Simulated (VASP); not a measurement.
Te2Mo:

```
Te Mo
1.0
     6.33000    0.00000    0.00000
     0.00000    3.46900    0.00000
    -0.94679    0.00000   13.82762
Te Mo
8 4
Direct
  0.94370 0.75000 0.60450
  0.05630 0.25000 0.39550
  0.90300 0.25000 0.85140
  0.09700 0.75000 0.14860
  0.41120 0.75000 0.89550
  0.58880 0.25000 0.10450
  0.44320 0.25000 0.64840
  0.55680 0.75000 0.35160
  0.81670 0.75000 0.99260
  0.18330 0.25000 0.00740
  0.68190 0.25000 0.49340
  0.31810 0.75000 0.50660
```

Base run:

* Program: VASP 6.6.1
* Functional: LDA
* Potentials or basis: VASP PAW LDA potentials, release 64 (Te, Mo_sv)
* Cutoff: 520 eV
* k mesh: 4 × 8 × 2
* Occupations: fermi-dirac, width 0.05 eV
* Spin: no spin polarisation
* Hubbard terms: Mo d U = 7.0 eV

Its results: band gap on the k mesh zero (bands 52 and 53 overlap by 0.04 eV); pressure 0.3 GPa; largest force 0.583 eV/Å.

Task: The run is repeated on the same cell with these changes: hubbard terms from Mo d U = 7.0 eV to Mo d U = 6.2 eV; further incar settings from ALGO = Fast; EDIFF = 1e-06; NBANDS = 64 to ALGO = Normal; EDIFF = 1e-06; NBANDS = 64. What comes out?

Result: Band gap on the k mesh zero (bands 52 and 53 overlap by 0.08 eV); pressure -0.2 GPa; largest force 0.562 eV/Å.

Caveats: spin-orbit coupling is left out, which moves the levels of the heavy elements; U without spin polarisation on a metal has little footing; the U is typed as a test and isn't derived for this compound.

Time and hardware: of two timed runs behind this (LDA+U single point; inputs of 12 atoms), the shorter took 7.1 min of wall time and the longer 10 min, on 4 MPI ranks of virtual AMD Turin. Launch command: `mpirun -np 4 vasp_std > vasp.out`. The hosts were shared, so the times are rough.
